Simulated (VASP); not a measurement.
# Ir (Fm-3m) in VASP: single point with LDA

Aim: the single point of Ir with LDA.

Everything below comes from runs of VASP 6.6.1. Logs are shortened: lines on timing, memory, paths and dates and some standing lists are left out, and cuts for length are marked.

## 1. The cell of the first run

It takes space group Fm-3m (No. 225, cubic). Conventional cell: a = 3.811 Å, b = 3.811 Å, c = 3.811 Å, α = 90.00°, β = 90.00°, γ = 90.00°. Ir (site symmetry m-3m) has 12 Ir at 2.69 Å within 3.6 Å.

## 2. Single point, LDA

INCAR

```
SYSTEM = Ir
ALGO = Normal
EDIFF = 1E-6
ENCUT = 560
GGA = CA
GGA_COMPAT = .False.
ISIF = 2
ISMEAR = -1
LASPH = .True.
LCHARG = .False.
LREAL = .False.
LWAVE = .False.
NBANDS = 14
NELM = 120
PREC = Accurate
SIGMA = 0.05
```

KPOINTS

```
k-points
0
Gamma
  10 10 10
  0 0 0
```

POSCAR

```
Ir
1.0
    0.0000000000      1.9055881805      1.9055881805
    1.9055881805      0.0000000000      1.9055881805
    1.9055881805      1.9055881805      0.0000000000
Ir
1
Direct
    0.0000000000      0.0000000000      0.0000000000
```

Potentials or basis: VASP PAW LDA potentials, release 64 (Ir_sv_GW).

Run with:

```bash
$ cat potpaw_LDA.64/Ir_sv_GW/POTCAR > POTCAR
$ mpirun -np 1 vasp_std > vasp.out
```

OUTCAR:

```text
SYSTEM = Ir
   EDIFF = 1E-6
   ENCUT = 560
   GGA = CA
   ISIF = 2
   ISMEAR = -1
   LASPH = .True.
   LREAL = .False.
   NELM = 120
   PREC = Accurate

 ion  position               nearest neighbor table
   1  0.000  0.000  0.000-

  LATTYP: Found a face centered cubic cell.
 ALAT       =     3.8111763610

  Lattice vectors:

 A1 = (   0.0000000000,   1.9055881805,   1.9055881805)
 A2 = (   1.9055881805,   0.0000000000,   1.9055881805)
 A3 = (   1.9055881805,   1.9055881805,   0.0000000000)

Analysis of symmetry for initial positions (statically):
=====================================================================
 Subroutine PRICEL returns:
 Original cell was already a primitive cell.

 Routine SETGRP: Setting up the symmetry group for a
 face centered cubic supercell.

 Subroutine GETGRP returns: Found 48 space group operations
 (whereof 48 operations were pure point group operations)
 out of a pool of 48 trial point group operations.

The static configuration has the point symmetry O_h .

Analysis of symmetry for dynamics (positions and initial velocities):
=====================================================================
 Subroutine PRICEL returns:
 Original cell was already a primitive cell.

 Routine SETGRP: Setting up the symmetry group for a
 face centered cubic supercell.

 Subroutine GETGRP returns: Found 48 space group operations
 (whereof 48 operations were pure point group operations)
 out of a pool of 48 trial point group operations.

The dynamic configuration has the point symmetry O_h .

 Subroutine INISYM returns: Found 48 space group operations
 (whereof 48 operations are pure point group operations),
 and found     1 'primitive' translations

----------------------------------------------------------------------------------------

                                     Primitive cell

  volume of cell :      13.8394

  direct lattice vectors                    reciprocal lattice vectors
     0.000000000  1.905588180  1.905588180    -0.262386178  0.262386178  0.262386178
     1.905588180  0.000000000  1.905588180     0.262386178 -0.262386178  0.262386178
     1.905588180  1.905588180  0.000000000     0.262386178  0.262386178 -0.262386178

  length of vectors
     2.694908649  2.694908649  2.694908649     0.454466192  0.454466192  0.454466192

  position of ions in fractional coordinates (direct lattice)
     0.000000000  0.000000000  0.000000000

  ion indices of the primitive-cell ions
   primitive index   ion index
                 1           1

----------------------------------------------------------------------------------------

 KPOINTS: k-points

Automatic generation of k-mesh.
 Grid dimensions read from file:
 generate k-points for:   10   10   10

 Generating k-lattice:

  Cartesian coordinates                     Fractional coordinates (reciprocal lattice)
    -0.026238618  0.026238618  0.026238618     0.100000000  0.000000000  0.000000000
     0.026238618 -0.026238618  0.026238618     0.000000000  0.100000000  0.000000000
     0.026238618  0.026238618 -0.026238618     0.000000000  0.000000000  0.100000000

  Length of vectors
     0.045446619  0.045446619  0.045446619

  Shift w.r.t. Gamma in fractional coordinates (k-lattice)
     0.000000000  0.000000000  0.000000000

 Subroutine IBZKPT returns following result:
 ===========================================

 Found     47 irreducible k-points:

 Following reciprocal coordinates:
            Coordinates               Weight
  0.000000  0.000000  0.000000      1.000000
  0.100000  0.000000  0.000000      8.000000
  0.200000  0.000000  0.000000      8.000000
  0.300000  0.000000  0.000000      8.000000
  0.400000  0.000000  0.000000      8.000000
  0.500000  0.000000  0.000000      4.000000
[... 16 lines left out ...]
  0.300000  0.300000  0.000000      6.000000
  0.400000  0.300000  0.000000     24.000000
 [... further k-points ...]
   k-points           NKPTS =     47   k-points in BZ     NKDIM =     47   number of bands    NBANDS=     14
   number of dos      NEDOS =    301   number of ions     NIONS =      1
   total plane-waves  NPLWV =  13824
   dimension x,y,z NGX =    24 NGY =   24 NGZ =   24
   dimension x,y,z NGXF=    48 NGYF=   48 NGZF=   48
   ions per type =               1
   NGX,Y,Z   is equivalent  to a cutoff of  14.81, 14.81, 14.81 a.u.
   NGXF,Y,Z  is equivalent  to a cutoff of  29.61, 29.61, 29.61 a.u.
 SYSTEM =  Ir
   PREC   = accura    normal or accurate (medium, high low for compatibility)
   ISTART =      0    job   : 0-new  1-cont  2-samecut
   ICHARG =      2    charge: 1-file 2-atom 10-const
   ISPIN  =      1    spin polarized calculation?
   LNONCOLLINEAR =      F non collinear calculations
   LSORBIT =      F    spin-orbit coupling
   LASPH  =      T    aspherical Exc in radial PAW
   ENCUT  =  560.0 eV  41.16 Ry    6.42 a.u.   5.20  5.20  5.20*2*pi/ulx,y,z
   NELM   =    120;   NELMIN=  2; NELMDL= -5     # of ELM steps
   EDIFF  = 0.1E-05   stopping-criterion for ELM
   LREAL  =      F    real-space projection
   EDIFFG = 0.1E-04   stopping-criterion for IOM
   NSW    =      0    number of steps for IOM
   IBRION =     -1    ionic relax: 0-MD 1-quasi-New 2-CG
   NFREE  =      0    steps in history (QN), initial steepest desc. (CG)
   ISIF   =      2    stress and relaxation
   ISYM   =      2    0-nonsym 1-usesym 2-fastsym
   POTIM  = 0.5000    time-step for ionic-motion
   TEBEG  =    0.0;   TEEND  =   0.0 temperature during run
   PSTRESS=    0.0 pullay stress
   NELECT =      17.0000    total number of electrons
   NUPDOWN=      -1.0000    fix difference up-down
   EMIN   =  10.00;   EMAX   =-10.00  energy-range for DOS
   EFERMI =   0.00;   METHOD = LEGACY
   ISMEAR =    -1;   SIGMA  =   0.05  broadening in eV -4-tet -1-fermi 0-gaus
   EFERMI_NEDOS =   21; number of points for ismear=-14 and -15
   IALGO  =     38    algorithm
   IMIX   =      4    mixing-type and parameters
     AMIX     =   0.40;   BMIX     =  1.00
     AMIX_MAG =   1.60;   BMIX_MAG =  1.00
  volume/ion in A,a.u.               =      13.84        93.39
  Fermi-wavevector in a.u.,A,eV,Ry     =   1.753283  3.313225 41.824339  3.074002
  Thomas-Fermi vector in A             =   2.823449
   LORBIT       =      0    0 simple, 1 ext, 2 COOP (PROOUT), +10 PAW based schemes
   GGA     = CA    functional components
   LHFCALC =     F    Hartree Fock is set to
   AEXX    =    0.0000 exact exchange contribution
   IVDW    =     0    specifies the selected vdW correction
   LEPSILON=     F    determine dielectric tensor
   LRPA    =     F    only Hartree local field effects (RPA)
 non-spin polarized calculation
  energy-cutoff  :      560.00
  volume of cell :       13.84
 maximum number of plane-waves:       444
 NGX is ok and might be reduce to    24

 number of electron      17.0000000 magnetization

 Free energy of the ion-electron system (eV)
  ---------------------------------------------------
  ext. energy  EPLUGINS =         0.00000000
  ---------------------------------------------------
  free energy    TOTEN  =       -10.91304566 eV

  energy without entropy =      -10.90427565  energy(sigma->0) =      -10.90866065

 E-fermi :  13.1677     XC(G=0): -14.9250

 val. band max:       13.1410777292   @ k =  -0.3000   0.3000   0.1000
 cond. band min:      13.1926937999   @ k =  -0.4000   0.5000   0.1000
 fundamental gap:      0.0516160707
 Fermi energy:        13.1677273290

 k-point     1 :       0.0000    0.0000    0.0000
  band No.  band energies     occupation
      1     -79.5150      2.00000
      2     -36.1551      2.00000
      3     -36.1551      2.00000
      4     -36.1551      2.00000
      5       1.7699      2.00000
      6       9.0483      2.00000
      7       9.0483      2.00000
      8       9.0483      2.00000
      9      11.8726      2.00000
     10      11.8726      2.00000
     11      26.6678      0.00000
     12      32.2725      0.00000
     13      32.2725      0.00000
     14      32.2725      0.00000

 k-point     2 :       0.1000    0.0000    0.0000
  band No.  band energies     occupation
      1     -79.5082      2.00000
      2     -36.2414      2.00000
      3     -36.1668      2.00000
      4     -36.1668      2.00000
      5       2.2207      2.00000
      6       8.8189      2.00000
      7       9.2345      2.00000
      8       9.2345      2.00000
      9      11.7569      2.00000
     10      11.7569      2.00000
     11      27.4408      0.00000
     12      30.5971      0.00000
     13      33.0395      0.00000
     14      33.0395      0.00000

 k-point     3 :       0.2000    0.0000    0.0000
  band No.  band energies     occupation
      1     -79.4893      2.00000
      2     -36.4620      2.00000
      3     -36.1972      2.00000
      4     -36.1972      2.00000
      5       3.3818      2.00000
      6       8.4744      2.00000
      7       9.5221      2.00000
      8       9.5221      2.00000
      9      11.7633      2.00000
     10      11.7633      2.00000
     11      27.8522      0.00000
     12      29.2768      0.00000
     13      35.1526      0.00000
     14      35.1526      0.00000
[... 324 lines left out ...]
 k-point    23 :       0.3000    0.3000    0.0000
  band No.  band energies     occupation
      1     -79.4512      2.00000
      2     -36.7031      2.00000
      3     -36.3665      2.00000
      4     -36.3665      2.00000
      5       5.3101      2.00000
      6       6.4955      2.00000
      7      10.2651      2.00000
      8      11.9531      2.00000
      9      11.9531      2.00000
     10      13.2041      0.65171
     11      29.5530      0.00000
     12      29.5530      0.00000
     13      30.7944      0.00000
     14      33.9904      0.00000

 k-point    24 :       0.4000    0.3000    0.0000
  band No.  band energies     occupation
      1     -79.4358      2.00000
      2     -36.8172      2.00000
      3     -36.4290      2.00000
      4     -36.4019      2.00000
      5       5.5745      2.00000
      6       6.2763      2.00000
      7      10.3674      2.00000
      8      12.1950      2.00000
      9      13.9147      0.00000
     10      13.9388      0.00000
     11      26.0092      0.00000
     12      28.1858      0.00000
     13      29.3554      0.00000
     14      34.2705      0.00000

 [... further k-points ...]
[... 5 lines left out ...]
  --------------------------------------------------------------------------------------
  -------------------------------------------------------------------------------------
  Total       -0.0287503     -0.0287503     -0.0287503     -0.0000000      0.0000000     -0.0000000
  in kB       -3.3284024     -3.3284024     -3.3284024     -0.0000000      0.0000000     -0.0000000
  external PRESSURE =      -3.3284024 kB  Pullay stress =       0.0000000 kB

 VOLUME and BASIS-vectors are now :
 -----------------------------------------------------------------------------
  energy-cutoff  :      560.00
  volume of cell :       13.84
      direct lattice vectors                 reciprocal lattice vectors
     0.000000000  1.905588180  1.905588180    -0.262386178  0.262386178  0.262386178
     1.905588180  0.000000000  1.905588180     0.262386178 -0.262386178  0.262386178
     1.905588180  1.905588180  0.000000000     0.262386178  0.262386178 -0.262386178

 POSITION                                       TOTAL-FORCE (eV/Angst)
 -----------------------------------------------------------------------------------
      0.00000      0.00000      0.00000         0.000000      0.000000      0.000000
 -----------------------------------------------------------------------------------
    total drift:                               -0.000000     -0.000000      0.000000

  FREE ENERGIE OF THE ION-ELECTRON SYSTEM (eV)
  ---------------------------------------------------
  free  energy   TOTEN  =       -10.9130456634 eV

  energy  without entropy=      -10.9042756454  energy(sigma->0) =      -10.90866065
```

Wall time 10 s (1 thread of AMD EPYC 7R13 (Zen 3), shared host); peak memory 0.11 GiB.

What came out:

* Free energy: -10.9130 eV
* Pressure: -0.3 GPa
* Band gap on the k mesh: zero (an odd number of electrons rules out a gap without spin polarisation)

Caveat: spin-orbit coupling is left out, which moves the levels of the heavy elements.

The gap in the log of VASP goes by the Fermi energy; the results here count the filled bands.